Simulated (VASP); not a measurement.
Here is a VASP 6.6.1 calculation.

Contents of POSCAR:

```
SrAl15O24
1.0
    2.4039417622      1.3879164235      4.3742070937
   -4.8078835245      2.7758328471      8.7484141875
    0.0000000000     -5.5516656942      8.7484141875
Al Sr O
15 1 24
Direct
    0.6832161485      0.3209742719      0.3258286350
    0.1497667730      0.0769536766      0.0737750417
    0.3547546604      0.1768180054      0.1762377181
    0.6404734113      0.3171747588      0.8370426309
    0.8379151175      0.4266210473      0.9338594426
    0.1585866052      0.0629668871      0.5768509143
    0.3623176863      0.1748464018      0.6813338203
    0.6359252444      0.8381740869      0.3182594093
    0.8655181330      0.9265342070      0.4187026726
    0.1471972910      0.5763128901      0.0672586753
    0.3557674323      0.6787970187      0.1754860270
    0.6513673589      0.8253239097      0.8263878334
    0.8488138381      0.9300743993      0.9257212563
    0.1309272738      0.5742106523      0.5756336855
    0.3456314194      0.6762905609      0.6797719290
    0.9007402396      0.4428592065      0.4425550960
    0.4513030733      0.0247356280      0.3736054973
    0.9591445944      0.1226337852      0.2774172716
    0.0650626978      0.3776135224      0.2085971909
    0.7495947317      0.2228239858      0.0290737857
    0.3539668986      0.2243699893      0.4801290143
    0.5450912090      0.4720781512      0.1314757222
    0.4460802965      0.0277087104      0.8752952397
    0.9487605054      0.1245913801      0.7771372668
    0.0386613083      0.3755990345      0.7155057370
    0.7691826004      0.2060504006      0.5352442470
    0.2400318743      0.2782977403      0.9731723857
    0.4591612674      0.4727857182      0.6712975843
    0.3996250009      0.5232073621      0.3811940345
    0.9437620778      0.6752972178      0.2274793816
    0.0657008189      0.8793832207      0.2195015826
    0.7463631921      0.7237533461      0.0244370206
    0.2550295730      0.7714706415      0.4705811224
    0.5570441869      0.9812218536      0.1185202459
    0.4436893894      0.5283376398      0.8769545919
    0.9161911048      0.6278537756      0.7803231661
    0.0542153712      0.8710044381      0.7230833489
    0.7472578884      0.7130223440      0.5220707566
    0.2566163074      0.7823561716      0.9570940255
    0.5668498148      0.9502554985      0.6283317984
```

File INCAR.step1:

```
  PREC = Accurate
  ENCUT = 580
  ISMEAR = -1
  SIGMA = 0.01
  LREAL = Auto
  LASPH = T
  NELM = 200
  ISPIN = 2
  MAGMOM = 0 0 0 0 0 0 0 0 0 0 0 0 0 0 0 0.06 0 0.02 0.05 0 0.35 0.01 0 0.01 0.01 0.05 0.04 0.29 0.03 0.28 0 0.01 0.01 0.01 0.02 0.22 0.02 0.01 0.24 0.29
  NUPDOWN = 2.0
  NELECT = 198.0
  NBANDS = 130
  GGA = PE
  ALGO = Normal
  EDIFF = 1E-5
  LWAVE = T
  LCHARG = F
  GGA_COMPAT = F
```

INCAR.step2

```
  PREC = Accurate
  ENCUT = 580
  EDIFF = 1E-6
  ISMEAR = -1
  SIGMA = 0.01
  LREAL = Auto
  LASPH = T
  NELM = 200
  ALGO = Normal
  ISIF = 2
  LWAVE = F
  LCHARG = F
  ISPIN = 2
  MAGMOM = 0 0 0 0 0 0 0 0 0 0 0 0 0 0 0 0.06 0 0.02 0.05 0 0.35 0.01 0 0.01 0.01 0.05 0.04 0.29 0.03 0.28 0 0.01 0.01 0.01 0.02 0.22 0.02 0.01 0.24 0.29
  LORBIT = 11
  NUPDOWN = 2.0
  METAGGA = R2SCAN
  LMIXTAU = T
  NELECT = 198.0
  NBANDS = 130
  ISTART = 1
  GGA_COMPAT = F
```

KPOINTS

```
Automatic mesh
0
Gamma
  1 1 1
  0.25 0.25 0.25
```

Potentials or basis: VASP PAW PBE potentials, release 64 (Al, Sr_sv, O).

Run with:

```sh
$ cat potpaw_PBE.64/Al/POTCAR potpaw_PBE.64/Sr_sv/POTCAR potpaw_PBE.64/O/POTCAR > POTCAR
$ cp INCAR.step1 INCAR
$ mpirun -np 1 vasp_std > vasp.out
$ cp INCAR.step2 INCAR
$ mpirun -np 1 vasp_std > vasp.out
```

Task: What does it give for the largest force?

Result: 0.374 eV/Å.

Forces on the atoms (eV/Å):
```
Al   0.129  0.108  0.116
Al  -0.038  0.005  0.093
Al  -0.072  0.020 -0.069
Al  -0.032 -0.108  0.066
Al   0.048 -0.109 -0.059
Al  -0.062 -0.027 -0.116
Al  -0.016 -0.011  0.122
Al  -0.047  0.055  0.048
Al   0.016  0.127 -0.064
Al   0.048 -0.032 -0.043
Al   0.032 -0.019  0.007
Al   0.030 -0.043  0.148
Al  -0.059 -0.008 -0.071
Al   0.018  0.014 -0.025
Al   0.003  0.017  0.023
Sr  -0.036  0.001  0.009
O    0.074 -0.029 -0.002
O    0.033  0.000 -0.027
O    0.031  0.028 -0.086
O   -0.028  0.053 -0.029
O    0.302 -0.212  0.062
O   -0.075  0.039 -0.006
O    0.051  0.033 -0.042
O    0.051  0.042 -0.011
O    0.003  0.010 -0.034
O    0.031 -0.107 -0.116
O    0.042 -0.003  0.000
O   -0.252 -0.129  0.094
O   -0.069  0.012 -0.074
O   -0.031  0.281  0.111
O   -0.012 -0.034  0.007
O   -0.031  0.044 -0.019
O   -0.003 -0.048 -0.001
O    0.005 -0.014 -0.003
O   -0.013  0.016  0.021
O    0.052  0.034  0.001
O    0.004 -0.017 -0.011
O   -0.006 -0.024 -0.001
O    0.000 -0.077 -0.001
O   -0.122  0.111 -0.017
```

Caveat: the k points lie up to 1.22 Å⁻¹ apart, too coarse for converged energies, forces and pressures; the cell carries a net charge on a neutralising background, which shifts energy and pressure; the PAW data sets were made with another functional, which shifts forces and pressure a little; the total moment is fixed, so each spin has its own Fermi level and the state may be an excited one.

Cost: the r2SCAN single point behind this (40 atoms in its input) took 29 min of wall time on one MPI rank of virtual AMD Turin. The host was shared, so the time is rough.
